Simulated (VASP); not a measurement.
Runs of VASP 6.6.1 on PbS. The structure is that of space group Fm-3m (No. 225), or close to it. The cells are those of the table. 

```csv
cell,gap on the mesh (eV),pressure (GPa)
"a = 4.118 Å, angles 60.0°, 2 atoms",(a),5.2
"a = 4.267 Å, angles 60.0°, 2 atoms",0.81,-1.7
"a = 4.194 Å, angles 60.0°, 2 atoms",(b),1.3
"a = 4.079 Å, angles 60.0°, 2 atoms",0.26,(c)
```

Alike in all rows: task single point; level r2SCAN; potentials or basis VASP PAW PBE potentials, release 64 (Pb_d, S); no spin polarisation; k mesh 6 × 6 × 6; cutoff (eV) 550; smearing gaussian 0.01 eV.

**Question.** Fill in the values left out.

**Answer.** (a) 0.39; (b) 0.62; (c) 7.6.

Caveats: the PAW data sets were made with another functional, which shifts forces and pressure a little; spin-orbit coupling is left out, which moves the levels of the heavy elements; the cell stands under pressure (at least some runs).

A k mesh can miss the band edges, and the runs leave out spin-orbit coupling on Pb.

Cost: 4 timed runs behind this (r2SCAN single point; inputs of 2 atoms) took 47 s to 2.2 min of wall time each, on one MPI rank of Intel Xeon (Emerald Rapids) or Intel Xeon 8481C. Launch command: `mpirun -np 1 vasp_std > vasp.out`. The hosts were shared with other jobs.
